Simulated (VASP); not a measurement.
## BAs: single point with PBE

BAs:

```
B As
1.0
     2.68079    0.00000    0.00000
    -1.34039    2.32163    0.00000
     0.00000    0.00000    4.28626
B As
1 1
Cartesian
  0.0000 0.0000 0.0000
  0.0000 0.0000 2.1431
```

The cell was generated, and may not be a known phase.

| Quantity | Value |
| --- | --- |
| Program | VASP 6.6.1 |
| Task | single point |
| Functional | PBE |
| Potentials or basis | VASP PAW PBE potentials, release 64 (B, As_d) |
| Cutoff | 560 eV |
| k mesh | 8 × 8 × 4 |
| Occupations | gaussian, width 0.2 eV |
| Spin | no spin polarisation |

The pressure is 0.0 GPa. The band gap on the k mesh is zero (bands 9 and 10 overlap by 8.31 eV).

Stress tensor (GPa, compression positive):
```
0.02 0.00 0.00
0.00 0.02 0.00
0.00 0.00 0.10
```

Levels at points of the mesh, in eV from the Fermi level:
```tsv
k point	band 7	band 8	band 9	band 10	band 11	band 12
(0.00, 0.00, 0.00)	-7.42	-6.64	5.46	5.46	9.92	9.92
(0.50, 0.00, 0.00)	-7.85	-3.94	-1.16	-1.05	2.08	4.58
(0.00, 0.00, 0.50)	-11.02	1.08	2.39	6.56	6.56	7.91
(0.50, 0.00, 0.50)	-7.14	-6.37	-3.55	3.44	4.02	4.24
```

It took 12 s on 1 thread of Intel(R) Xeon(R) Platinum 8259CL CPU @ 2.50GHz (Skylake/Cascade Lake), with other jobs on the host, peak memory 0.16 GiB.

Caveat: the k points lie up to 0.37 Å⁻¹ apart, too coarse for converged energies and pressures of a metal.
